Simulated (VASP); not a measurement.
Wanted: the native input for a VASP 6.6.1 run.

```
Task                   : single point
Functional             : PBE
Potentials or basis    : VASP PAW PBE potentials, release 64 (Sn_d, Te, O)
Cutoff                 : 600 eV
k mesh                 : 6 × 6 × 6
Occupations            : gaussian, width 0.1 eV
Spin                   : no spin polarisation
Dipole correction      : no
Further INCAR settings : ALGO = Normal; EDIFF = 1e-06; NBANDS = 35
```

The structure of Sn2Te3O lies in POSCAR:

```
Sn2Te3O
1.0
    3.5096076893      2.0262729442      3.6886755827
   -3.5096076893      2.0262729442      3.6886755827
    0.0000000000     -4.0525458883      3.6886755827
Sn Te O
2 3 1
Direct
    0.1336987417      0.1336987417      0.1336987417
    0.8663012583      0.8663012583      0.8663012583
    0.0000000000      0.5000000000      0.5000000000
    0.5000000000      0.0000000000      0.5000000000
    0.5000000000      0.5000000000      0.0000000000
    0.5000000000      0.5000000000      0.5000000000
```

The cell was generated, and may not be a known phase.

One way to write it, as run:

INCAR

```
SYSTEM = Sn2Te3O
  ALGO = Normal
  EDIFF = 1E-6
  ENCUT = 600
  GGA = PE
  GGA_COMPAT = .FALSE.
  ISIF = 2
  ISMEAR = 0
  LASPH = .TRUE.
  LCHARG = .FALSE.
  LREAL = .FALSE.
  LWAVE = .FALSE.
  NBANDS = 35
  NELM = 120
  PREC = Accurate
  SIGMA = 0.1
```

KPOINTS

```
k-points
0
G
  6 6 6
  0 0 0
```

Potentials or basis: VASP PAW PBE potentials, release 64 (Sn_d, Te, O).

Run with:

```console
$ cat potpaw_PBE.64/Sn_d/POTCAR potpaw_PBE.64/Te/POTCAR potpaw_PBE.64/O/POTCAR > POTCAR
$ mpirun -np 1 vasp_std > vasp.out
```

It gave:

| Property | Result |
| --- | --- |
| Pressure | -0.1 GPa |
| Largest force | 0.009 eV/Å |
| Band gap on the k mesh | zero (bands 26 and 27 overlap by 0.80 eV) |

Caveat: spin-orbit coupling is left out, which moves the levels of the heavy elements.

Run time: 6.5 min on 1 thread of Oxide Virtual Turin-like Processor, on a shared host, peak memory 0.4 GiB.
